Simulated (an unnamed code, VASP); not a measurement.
BaHfO3 in VASP and in the unnamed code

The input POSCAR:

```
BaHfO3
1.0
    4.1770587708      0.0000000000      0.0000000000
    0.0000000000      4.1770587708      0.0000000000
    0.0000000000      0.0000000000      4.1352881831
Ba Hf O
1 1 3
Direct
    0.0000000000      0.0000000000      0.0000000000
    0.5000000000      0.5000000000      0.5000000000
    0.5000000000      0.5000000000      0.0000000000
    0.5000000000      0.0000000000      0.5000000000
    0.0000000000      0.5000000000      0.5000000000
```

Contents of INCAR.step1:

```
PREC = Accurate
ENCUT = 520
ISMEAR = 0
SIGMA = 0.01
LREAL = False
LASPH = True
NELM = 150
MAGMOM = 0 0 0 0 0 0 0 0 0 0 0 0 0 0 0
LSORBIT = True
GGA_COMPAT = False
LMAXMIX = 4
NBANDS = 53
GGA = PE
ALGO = Normal
EDIFF = 1E-4
LWAVE = True
LCHARG = False
```

The input INCAR.step2:

```
PREC = Accurate
ENCUT = 520
EDIFF = 1E-7
ISMEAR = 0
SIGMA = 0.01
LREAL = False
LASPH = True
NELM = 150
ALGO = Normal
ISIF = 2
LWAVE = False
LCHARG = False
MAGMOM = 0 0 0 0 0 0 0 0 0 0 0 0 0 0 0
LORBIT = 11
LSORBIT = True
GGA_COMPAT = False
LORBMOM = True
LMAXMIX = 4
METAGGA = R2SCAN
LMIXTAU = True
NBANDS = 53
ISTART = 1
```

Contents of KPOINTS:

```
regular mesh
0
Gamma
  6 6 6
```

Input for the unnamed code:

```yaml
crystal:
  lattice:
    - [4.1770587708, 0.0, 0.0]
    - [0.0, 4.1770587708, 0.0]
    - [0.0, 0.0, 4.1352881831]
  atoms:
    - { symbol: Ba, position: [0.0, 0.0, 0.0] }
    - { symbol: Hf, position: [0.5, 0.5, 0.5] }
    - { symbol: O, position: [0.5, 0.5, 0.0] }
    - { symbol: O, position: [0.5, 0.0, 0.5] }
    - { symbol: O, position: [0.0, 0.5, 0.5] }
kpoints:
  mp_grid: { grid: [6, 6, 6] }
  band_path:
    path: [[0.0, 0.0, 0.0], [0.0, 0.5, 0.0], [0.5, 0.5, 0.0], [0.5, 0.5, 0.5]]
    npoints: 1
hamiltonian:
  xc: r2scan
scf:
  occupations: { method: fixed }
  n_extra_bands: 10
magnetization:
  noncollinear: true
  spin_orbit: true
output:
  forces: true
  stress: true
  eigenvalues: true
```

Change from the starting cell: uniaxial_z strain -1.0%.

Alike in both runs: task single point; functional r2SCAN; k mesh 6 × 6 × 6; non-collinear spin, spin-orbit coupling.

|  | VASP | unnamed code |
| --- | --- | --- |
| version | VASP 6.6.1 | unnamed code |
| potentials or method | VASP PAW PBE potentials, release 64 (Ba_sv, Hf_pv, O) | plane waves, PAW |
| plane-wave cutoff (eV) | 520 | 500 |
| occupations | gaussian, width 0.01 eV | fixed |
| valence electrons in the cell | 38 | 54 |

|  | VASP | unnamed code | unnamed code less VASP |
| --- | --- | --- | --- |
| pressure (GPa) | 1.2 | 1.6 | +0.44 |
| traceless stress, the component that is largest in VASP (GPa) | 1.77 | 1.79 | +0.015 |

VASP's potentials were made for PBE, not for r2SCAN. VASP's potentials hold 38 valence electrons a cell and the unnamed code's 54, so a difference there can come from the potentials and not from the codes.

Run times:

|  | VASP | unnamed code |
| --- | --- | --- |
| wall time | not given | 7.2 s |
| run on | 1 core | 2 threads |
| processor | virtual AMD Turin | AMD EPYC 7R13 (Zen 3) |
| GPUs | none | 1 NVIDIA H100 GPU |
| launch command | `mpirun -np 1 vasp_ncl > vasp.out` | not recorded |

Each run was timed once on a shared host, so it is rough. A run may also have computed things that aren't shown. The unnamed code was a development build. These times show the scale of the cost.
